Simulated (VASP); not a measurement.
# Ba4H5I4 (a cell with a defect) in VASP: notebook

Ba4H5I4 (a cell with a defect) is run at these levels: PBEsol; tasks: single point.

Program: VASP 6.6.1. These are calculated values, not measurements. Logs are shortened: lines on timing, memory, paths and dates and some standing lists are left out, and cuts for length are marked.

### 1 The cell of the first run

The cell holds a defect, 13 atoms: a = 6.754 Å, b = 6.754 Å, c = 7.800 Å, α = 90.00°, β = 90.00°, γ = 90.00°.

### 2 Single point, PBEsol

Contents of INCAR:

```
  ALGO = Normal
  EDIFF = 1E-6
  ENCUT = 400
  GGA = PS
  GGA_COMPAT = False
  ISIF = 2
  ISMEAR = -1
  LASPH = True
  LCHARG = False
  LREAL = False
  LWAVE = False
  NBANDS = 48
  NELECT = 72.0
  NELM = 120
  PREC = Accurate
  SIGMA = 0.02
```

Contents of KPOINTS:

```
k-points
0
Gamma
  1 1 1
```

Contents of POSCAR:

```
Ba4H5I4
1.0
   -4.7758090000     -4.7758090000      0.0000000000
    4.7758090000     -4.7758090000      0.0000000000
    0.0000000000      0.0000000000      7.8002270000
Ba H I
4 5 4
Direct
    0.2504497144      0.7546156054      0.8445010639
    0.1999975292      0.2392788321      0.1659182483
    0.7274997807      0.2730218064      0.8402447775
    0.7310907953      0.7263586128      0.1537775760
   -0.0269797222      0.4867971060     -0.0035768190
    0.4816252074      0.5210112046     -0.0076408033
    0.4886711340      0.0090037102      0.0210506694
   -0.0374282137      0.0067737215      0.0045511496
    0.7556520791      0.9703591580      0.5199335865
    0.2616415355      0.2309032878      0.6455581357
    0.2554959798      0.7582589672      0.3168369331
    0.7227466593      0.7528567411      0.6368532608
    0.7460097336      0.2206746543      0.3499641741
```

Potentials or basis: VASP PAW PBE potentials, release 64 (Ba_sv, H, I).

Command:

```sh
cat potpaw_PBE.64/Ba_sv/POTCAR potpaw_PBE.64/H/POTCAR potpaw_PBE.64/I/POTCAR > POTCAR
mpirun -np 1 vasp_gam > vasp.out
```

OUTCAR:

```text
EDIFF = 1E-6
   ENCUT = 400
   GGA = PS
   ISIF = 2
   ISMEAR = -1
   LASPH = True
   LREAL = False
   NELECT = 72.0
   NELM = 120
   PREC = Accurate

 ion  position               nearest neighbor table
   1  0.250  0.755  0.845-   6 2.50   7 2.73  10 3.57  12 3.58  11 3.68  10 3.86  12 3.91   4 4.05
                            11 4.12   2 4.14   4 4.26   2 4.30   3 4.58
   2  0.200  0.239  0.166-   8 2.57   5 2.63   7 2.74  13 3.39  11 3.48  11 3.72  10 3.76  13 3.96
                            10 4.08   3 4.09   1 4.14   1 4.30   3 4.38   4 4.57   4 4.69
   3  0.727  0.273  0.840-   5 2.51   6 2.64   8 2.72   7 2.79  10 3.51  12 3.61  13 3.84  12 3.85
                             4 3.92  10 3.92  13 3.99   2 4.09   2 4.38   4 4.43   1 4.58
   4  0.731  0.726  0.154-   6 2.52   5 2.61   8 2.72   7 2.72  11 3.46  13 3.67  13 3.74  11 3.77
                            12 3.77   3 3.92  12 4.04   1 4.05   1 4.26   3 4.43   2 4.57   2 4.69
   5  0.973  0.487  0.996-   3 2.51   4 2.61   2 2.63
   6  0.482  0.521  0.992-   1 2.50   4 2.52   3 2.64
   7  0.489  0.009  0.021-   4 2.72   1 2.73   2 2.74   3 2.79
   8  0.963  0.007  0.005-   2 2.57   4 2.72   3 2.72
   9  0.756  0.970  0.520-  12 1.74  13 2.15
  10  0.262  0.231  0.646-   3 3.51   1 3.57   2 3.76   1 3.86   3 3.92   2 4.08
  11  0.255  0.758  0.317-   4 3.46   2 3.48   1 3.68   2 3.72   4 3.77   1 4.12
  12  0.723  0.753  0.637-   9 1.74   1 3.58   3 3.61   4 3.77   3 3.85   1 3.91   4 4.04
  13  0.746  0.221  0.350-   9 2.15   2 3.39   4 3.67   4 3.74   3 3.84   2 3.96   3 3.99

  LATTYP: Found a simple tetragonal cell.
 ALAT       =     6.7540138591
 C/A-ratio  =     1.1549024273

  Lattice vectors:

 A1 = (  -4.7758090000,  -4.7758090000,   0.0000000000)
 A2 = (   4.7758090000,  -4.7758090000,   0.0000000000)
 A3 = (   0.0000000000,   0.0000000000,   7.8002270000)

Analysis of symmetry for initial positions (statically):
=====================================================================
 Subroutine PRICEL returns:
 Original cell was already a primitive cell.

 Routine SETGRP: Setting up the symmetry group for a
 simple tetragonal supercell.

 Subroutine GETGRP returns: Found  1 space group operations
 (whereof  1 operations were pure point group operations)
 out of a pool of 16 trial point group operations.

The static configuration has the point symmetry C_1 .

Analysis of symmetry for dynamics (positions and initial velocities):
=====================================================================
 Subroutine PRICEL returns:
 Original cell was already a primitive cell.

 Routine SETGRP: Setting up the symmetry group for a
 simple tetragonal supercell.

 Subroutine GETGRP returns: Found  1 space group operations
 (whereof  1 operations were pure point group operations)
 out of a pool of 16 trial point group operations.

The dynamic configuration has the point symmetry C_1 .

 Subroutine INISYM returns: Found  1 space group operations
 (whereof  1 operations are pure point group operations),
 and found     1 'primitive' translations

----------------------------------------------------------------------------------------

                                     Primitive cell

  volume of cell :     355.8206

  direct lattice vectors                    reciprocal lattice vectors
    -4.775809000 -4.775809000  0.000000000    -0.104694304 -0.104694304  0.000000000
     4.775809000 -4.775809000  0.000000000     0.104694304 -0.104694304  0.000000000
     0.000000000  0.000000000  7.800227000     0.000000000  0.000000000  0.128201397

  length of vectors
     6.754013859  6.754013859  7.800227000     0.148060105  0.148060105  0.128201397

  position of ions in fractional coordinates (direct lattice)
     0.250449714  0.754615605  0.844501064
     0.199997529  0.239278832  0.165918248
     0.727499781  0.273021806  0.840244777
     0.731090795  0.726358613  0.153777576
     0.973020278  0.486797106  0.996423181
     0.481625207  0.521011205  0.992359197
     0.488671134  0.009003710  0.021050669
     0.962571786  0.006773721  0.004551150
     0.755652079  0.970359158  0.519933587
     0.261641535  0.230903288  0.645558136
     0.255495980  0.758258967  0.316836933
     0.722746659  0.752856741  0.636853261
     0.746009734  0.220674654  0.349964174

  ion indices of the primitive-cell ions
   primitive index   ion index
                 1           1
                 2           2
                 3           3
                 4           4
                 5           5
                 6           6
                 7           7
                 8           8
                 9           9
                10          10
                11          11
                12          12
                13          13

----------------------------------------------------------------------------------------

 KPOINTS: k-points

Automatic generation of k-mesh.
 Grid dimensions read from file:
[... 37 lines left out ...]
   LSORBIT =      F    spin-orbit coupling
   LASPH  =      T    aspherical Exc in radial PAW
   ENCUT  =  400.0 eV  29.40 Ry    5.42 a.u.  11.01 11.01 12.72*2*pi/ulx,y,z
   NELM   =    120;   NELMIN=  2; NELMDL= -5     # of ELM steps
   EDIFF  = 0.1E-05   stopping-criterion for ELM
   LREAL  =      F    real-space projection
   EDIFFG = 0.1E-04   stopping-criterion for IOM
   NSW    =      0    number of steps for IOM
   IBRION =     -1    ionic relax: 0-MD 1-quasi-New 2-CG
   NFREE  =      0    steps in history (QN), initial steepest desc. (CG)
   ISIF   =      2    stress and relaxation
   ISYM   =      2    0-nonsym 1-usesym 2-fastsym
   POTIM  = 0.5000    time-step for ionic-motion
   TEBEG  =    0.0;   TEEND  =   0.0 temperature during run
   PSTRESS=    0.0 pullay stress
   NELECT =      72.0000    total number of electrons
   NUPDOWN=      -1.0000    fix difference up-down
   EMIN   =  10.00;   EMAX   =-10.00  energy-range for DOS
   EFERMI =   0.00;   METHOD = LEGACY
   ISMEAR =    -1;   SIGMA  =   0.02  broadening in eV -4-tet -1-fermi 0-gaus
   EFERMI_NEDOS =   21; number of points for ismear=-14 and -15
   IALGO  =     38    algorithm
   IMIX   =      4    mixing-type and parameters
     AMIX     =   0.40;   BMIX     =  1.00
     AMIX_MAG =   1.60;   BMIX_MAG =  1.00
  volume/ion in A,a.u.               =      27.37       184.71
  Fermi-wavevector in a.u.,A,eV,Ry     =   0.961115  1.816244 12.568269  0.923742
  Thomas-Fermi vector in A             =   2.090458
   LORBIT       =      0    0 simple, 1 ext, 2 COOP (PROOUT), +10 PAW based schemes
   GGA     = PS    functional components
   LHFCALC =     F    Hartree Fock is set to
   AEXX    =    0.0000 exact exchange contribution
   IVDW    =     0    specifies the selected vdW correction
   LEPSILON=     F    determine dielectric tensor
   LRPA    =     F    only Hartree local field effects (RPA)
 non-spin polarized calculation
  energy-cutoff  :      400.00
  volume of cell :      355.82
 maximum number of plane-waves:      3225
 NGX is ok and might be reduce to    48
   NGX = 23   NGY = 23   NGZ = 25

 number of electron      71.9999996 magnetization

 Free energy of the ion-electron system (eV)
  ---------------------------------------------------
  ext. energy  EPLUGINS =         0.00000000
  ---------------------------------------------------
  free energy    TOTEN  =       -46.94766293 eV

  energy without entropy =      -46.94766293  energy(sigma->0) =      -46.94766293

 E-fermi :   1.7175     XC(G=0):  -8.5252

 val. band max:        1.2209600198   @ k =   0.0000   0.0000   0.0000
 cond. band min:       4.4566336128   @ k =   0.0000   0.0000   0.0000
 fundamental gap:      3.2356735929
 Fermi energy:         1.7174610456

 k-point     1 :       0.0000    0.0000    0.0000
  band No.  band energies     occupation
      1     -24.7347      2.00000
      2     -24.7011      2.00000
      3     -24.5437      2.00000
      4     -24.4484      2.00000
      5     -11.3655      2.00000
      6     -10.3573      2.00000
[... 40 lines left out ...]
     47       7.0447      0.00000
     48       7.4150      0.00000

------------------------ aborting loop because EDIFF is reached ----------------------------------------

  FORCE on cell =-STRESS in cart. coord.  units (eV):
  Direction    XX          YY          ZZ          XY          YZ          ZX
  --------------------------------------------------------------------------------------
  -------------------------------------------------------------------------------------
  Total       -7.7317438     -7.8541698      1.3002085      0.2382502     -1.8806215      0.6398092
  in kB      -34.8142387    -35.3654940      5.8545356      1.0727850     -8.4680000      2.8809114
  external PRESSURE =     -21.4417324 kB  Pullay stress =       0.0000000 kB

 VOLUME and BASIS-vectors are now :
 -----------------------------------------------------------------------------
  energy-cutoff  :      400.00
  volume of cell :      355.82
      direct lattice vectors                 reciprocal lattice vectors
    -4.775809000 -4.775809000  0.000000000    -0.104694304 -0.104694304  0.000000000
     4.775809000 -4.775809000  0.000000000     0.104694304 -0.104694304  0.000000000
     0.000000000  0.000000000  7.800227000     0.000000000  0.000000000  0.128201397

 POSITION                                       TOTAL-FORCE (eV/Angst)
 -----------------------------------------------------------------------------------
      2.40780     -4.80000      6.58730         0.534296      0.271243     -0.049546
      0.18760     -2.09790      1.29420        -0.266242     -0.596255     -0.267218
     -2.17050     -4.77830      6.55410        -0.480805      0.714083     -0.186042
     -0.02260     -6.96050      1.19950         0.308067     -0.627787      0.191945
     -2.32211     -6.97181      7.77233         0.090303     -0.250091     -0.047705
      0.18810     -4.78840      7.74063        -0.306704      0.164234     -0.014440
     -2.29080     -2.37680      0.16420        -0.058099     -0.009914     -0.244495
     -4.56471     -4.62941      0.03550        -0.099665      0.136412     -0.221155
      1.02540     -8.24310      4.05560         0.405596     -0.321168     -0.416309
     -0.14680     -2.35230      5.03550         0.107528     -0.028726      0.139960
      2.40110     -4.84150      2.47140        -0.000293      0.261119      0.542863
      0.14380     -7.04720      4.96760        -0.256750      0.033771      0.304483
     -2.50890     -4.61670      2.72980         0.022769      0.253079      0.267659
 -----------------------------------------------------------------------------------
    total drift:                               -0.000372     -0.000170     -0.000447

  FREE ENERGIE OF THE ION-ELECTRON SYSTEM (eV)
  ---------------------------------------------------
  free  energy   TOTEN  =       -46.9476629286 eV

  energy  without entropy=      -46.9476629286  energy(sigma->0) =      -46.94766293
```

Wall time 26 s (1 thread of Intel Xeon Platinum 8375C at 2.90GHz (Ice Lake), shared host); peak memory 0.32 GiB.

What came out:

```yaml
Free_energy: -46.9477 eV
Largest_force: 0.881 eV/Å
```

Forces on the atoms (eV/Å):
```
Ba   0.534  0.271 -0.050
Ba  -0.266 -0.596 -0.267
Ba  -0.481  0.714 -0.186
Ba   0.308 -0.628  0.192
H    0.090 -0.250 -0.048
H   -0.307  0.164 -0.014
H   -0.058 -0.010 -0.244
H   -0.100  0.136 -0.221
H    0.406 -0.321 -0.416
I    0.108 -0.029  0.140
I    0.000  0.261  0.543
I   -0.257  0.034  0.304
I    0.023  0.253  0.268
```

Caveat: the k points lie up to 0.93 Å⁻¹ apart; the cell carries a net charge on a neutralising background, which shifts energy and pressure; the cell is charged against a uniform background, so pressure and absolute levels hang on convention; the PAW data sets were made with another functional, which shifts forces and pressure a little; spin-orbit coupling is left out, which moves the levels of the heavy elements.

### 3 Single point, PBEsol

Contents of INCAR:

```
  PREC = Accurate
  ENCUT = 400
  EDIFF = 1E-6
  ISMEAR = -1
  SIGMA = 0.02
  LREAL = F
  LASPH = T
  NELM = 120
  ALGO = Normal
  ISIF = 2
  LWAVE = F
  LCHARG = T
  GGA = PS
  LELF = T
  LVHAR = T
  NBANDS = 48
  NELECT = 72.0
  GGA_COMPAT = F
```

Contents of KPOINTS:

```
Automatic mesh
0
Gamma
  1 1 1
```

Contents of POSCAR:

```
Ba4H5I4
1.0
   -4.7758090000     -4.7758090000      0.0000000000
    4.7758090000     -4.7758090000      0.0000000000
    0.0000000000      0.0000000000      7.8002270000
Ba H I
4 5 4
Direct
    0.2544490368      0.7640171540      0.8479625016
    0.1773730901      0.2392893016      0.1734180300
    0.7172920860      0.2857212255      0.8406037414
    0.7295622585      0.7190718892      0.1531750294
   -0.0387159537      0.4943874430     -0.0101791909
    0.4637643591      0.5120074944     -0.0119868306
    0.4786518891      0.0016855783      0.0231018918
   -0.0432910948     -0.0063758831     -0.0007435681
    0.7125075563      1.0329140047      0.5518300942
    0.2851977539      0.2189053205      0.6405967416
    0.2705196125      0.7686132339      0.3070038859
    0.7140884403      0.7466274300      0.6319431473
    0.7496321566      0.2121944156      0.3579254809
```

Potentials or basis: VASP PAW PBE potentials, release 64 (Ba_sv, H, I).

Command:

```sh
cat potpaw_PBE.64/Ba_sv/POTCAR potpaw_PBE.64/H/POTCAR potpaw_PBE.64/I/POTCAR > POTCAR
mpirun -np 1 vasp_gam > vasp.out
```

Wall time 30 s (1 thread of Intel Xeon Platinum 8375C at 2.90GHz (Ice Lake), shared host); peak memory 0.32 GiB.

It converged, with:

| Quantity | Value |
| --- | --- |
| Free energy | -46.3677 eV |
| Largest force | 1.267 eV/Å |

Forces on the atoms (eV/Å):
```
Ba   0.528  0.530 -0.305
Ba  -0.528 -0.975 -0.613
Ba  -0.699  0.843 -0.153
Ba   0.461 -0.625  0.048
H   -0.159 -0.304  0.110
H   -0.362  0.048  0.236
H    0.018 -0.279 -0.119
H    0.075  0.001 -0.083
H   -0.440  0.312 -0.525
I    0.379  0.133  0.067
I    0.012  0.484  0.770
I    0.414 -0.652  0.079
I    0.301  0.486  0.488
```

Levels at points of the mesh, in eV from the Fermi level:
| k point | band 34 | band 35 | band 36 | band 37 | band 38 | band 39 |
| --- | --- | --- | --- | --- | --- | --- |
| (0.00, 0.00, 0.00) | -0.81 | -0.77 | -0.51 | 1.84 | 2.87 | 3.22 |

Caveat: the k points lie up to 0.93 Å⁻¹ apart; the cell carries a net charge on a neutralising background, which shifts energy and pressure; the cell is charged against a uniform background, so pressure and absolute levels hang on convention; the PAW data sets were made with another functional, which shifts forces and pressure a little; spin-orbit coupling is left out, which moves the levels of the heavy elements.

### 4 Single point, PBEsol

Contents of INCAR:

```
SYSTEM = Ba4H5I4
ALGO = Normal
EDIFF = 1E-6
ENCUT = 400
GGA = PS
GGA_COMPAT = .FALSE.
ISIF = 2
ISMEAR = -1
LASPH = .TRUE.
LCHARG = .FALSE.
LREAL = .FALSE.
LWAVE = .FALSE.
NBANDS = 48
NELECT = 72.0
NELM = 120
PREC = Accurate
SIGMA = 0.02
```

Contents of KPOINTS:

```
k-points
0
G
  1 1 1
  0 0 0
```

Contents of POSCAR:

```
Ba4H5I4
1.0
   -4.7758090000     -4.7758090000      0.0000000000
    4.7758090000     -4.7758090000      0.0000000000
    0.0000000000      0.0000000000      7.8002270000
Ba H I
4 5 4
Direct
    0.2449846717      0.7717854713      0.8486676093
    0.1798124674      0.2452882852      0.1686617582
    0.7105707117      0.2750633453      0.8362961745
    0.7336662752      0.7306301404      0.1513802098
   -0.0498135499      0.4863050428     -0.0022050640
    0.4532949287      0.4568964127     -0.0066664727
    0.5079558249     -0.0314292301      0.0033588766
   -0.0326960312     -0.0015599451     -0.0088330763
    0.7335406420      0.9829434134      0.5284205190
    0.3001166923      0.2111893503      0.6369942823
    0.2779110304      0.7731150890      0.3125550064
    0.7100263013      0.7449732600      0.6305970326
    0.7415183480      0.2023008039      0.3686302976
```

Command:

```sh
cat potpaw_PBE.64/Ba_sv/POTCAR potpaw_PBE.64/H/POTCAR potpaw_PBE.64/I/POTCAR > POTCAR
mpirun -np 1 vasp_gam > vasp.out
```

It took 31 s on 1 thread of Intel Xeon Platinum 8375C at 2.90GHz (Ice Lake), shared host; peak memory 0.32 GiB.

The run converged. Its results:

```
Free energy   : -46.5221 eV
Largest force : 1.075 eV/Å
```

Forces in eV/Å, atoms in the order of the input:
```
Ba  -0.121  0.658 -0.200
Ba  -0.329 -0.707 -0.213
Ba  -1.015  0.354  0.013
Ba   0.135 -0.255  0.043
H   -0.107 -0.339 -0.032
H    0.327 -0.305  0.262
H    0.301 -0.264 -0.136
H    0.077  0.093 -0.057
H    0.098 -0.097 -0.255
I    0.729  0.447 -0.009
I    0.069  0.489  0.506
I   -0.345  0.077  0.577
I    0.182 -0.151 -0.499
```

Levels at points of the mesh, in eV from the Fermi level:
| k point | band 34 | band 35 | band 36 | band 37 | band 38 | band 39 |
| --- | --- | --- | --- | --- | --- | --- |
| (0.00, 0.00, 0.00) | -0.77 | -0.65 | -0.57 | 2.58 | 2.89 | 3.40 |

Caveat: the k points lie up to 0.93 Å⁻¹ apart; the cell carries a net charge on a neutralising background, which shifts energy and pressure; the cell is charged against a uniform background, so pressure and absolute levels hang on convention; the PAW data sets were made with another functional, which shifts forces and pressure a little; spin-orbit coupling is left out, which moves the levels of the heavy elements.

### 5 Single point, PBEsol

Contents of INCAR:

```
PREC     = Accurate       # precision mode
ENCUT    = 400            # plane-wave cutoff, eV
EDIFF    = 1E-6           # SCF threshold, eV
ISMEAR   = -1             # smearing method
SIGMA    = 0.02           # smearing width, eV
LREAL    = F              # projectors in reciprocal space
LASPH    = T              # aspherical terms in the spheres
NELM     = 120            # most SCF steps
ALGO     = Normal         # electronic algorithm
ISIF     = 2              # what is computed and relaxed
LWAVE    = F              # write WAVECAR
LCHARG   = F              # write CHGCAR
GGA      = PS             # functional
NELECT   = 72.0         
NBANDS   = 48             # bands
GGA_COMPAT= F
```

Contents of KPOINTS:

```
Automatic mesh
0
Gamma
  1 1 1
```

Contents of POSCAR:

```
Ba4H5I4
1.0
   -4.7758090000     -4.7758090000      0.0000000000
    4.7758090000     -4.7758090000      0.0000000000
    0.0000000000      0.0000000000      7.8002270000
Ba H I
4 5 4
Direct
    0.2449113857      0.7763187347      0.8462189626
    0.1914754129      0.2424196613      0.1501110160
    0.7207469980      0.2747702012      0.8252580342
    0.7301171383      0.7300333828      0.1841869474
   -0.0223312951      0.5190010740      0.0804207365
    0.4931415808      0.4347430980      0.0191148283
    0.5314387573     -0.0342664457     -0.0116535070
   -0.0338162602     -0.0284349730      0.0262043656
    0.6535123159      0.9633027619      0.4398846341
    0.2934371957      0.2197952221      0.6199178562
    0.2921389863      0.7682677427      0.3078628353
    0.7263900210      0.7635355602      0.6460837614
    0.7608867943      0.2000603458      0.3865400327
```

Command:

```sh
cat potpaw_PBE.64/Ba_sv/POTCAR potpaw_PBE.64/H/POTCAR potpaw_PBE.64/I/POTCAR > POTCAR
mpirun -np 1 vasp_gam > vasp.out
```

Wall time 27 s (1 thread of Intel Xeon Platinum 8375C at 2.90GHz (Ice Lake), shared host); peak memory 0.32 GiB.

Results (log left out):

- Free energy: -45.6619 eV
- Largest force: 1.250 eV/Å

Forces in eV/Å, atoms in the order of the input:
```
Ba  -0.230  0.455  0.011
Ba  -0.810 -0.627  0.403
Ba  -0.602  0.116  0.592
Ba  -0.173 -0.319 -0.811
H   -0.193  0.109 -0.828
H    0.497 -0.256  0.097
H    0.320 -0.078 -0.106
H    0.093 -0.122 -0.398
H    0.099 -0.467  0.353
I    0.468  0.234  0.476
I    0.674  0.703  0.784
I   -0.340  0.179  0.289
I    0.197  0.072 -0.861
```

Levels at points of the mesh, in eV from the Fermi level:
```
           k point  band 34  band 35  band 36  band 37  band 38  band 39
(0.00, 0.00, 0.00)    -0.78    -0.72    -0.58     2.25     2.84     3.09
```

Caveat: the k points lie up to 0.93 Å⁻¹ apart; the cell carries a net charge on a neutralising background, which shifts energy and pressure; the cell is charged against a uniform background, so pressure and absolute levels hang on convention; the atoms stand as in a frame of molecular dynamics; the PAW data sets were made with another functional, which shifts forces and pressure a little; spin-orbit coupling is left out, which moves the levels of the heavy elements.
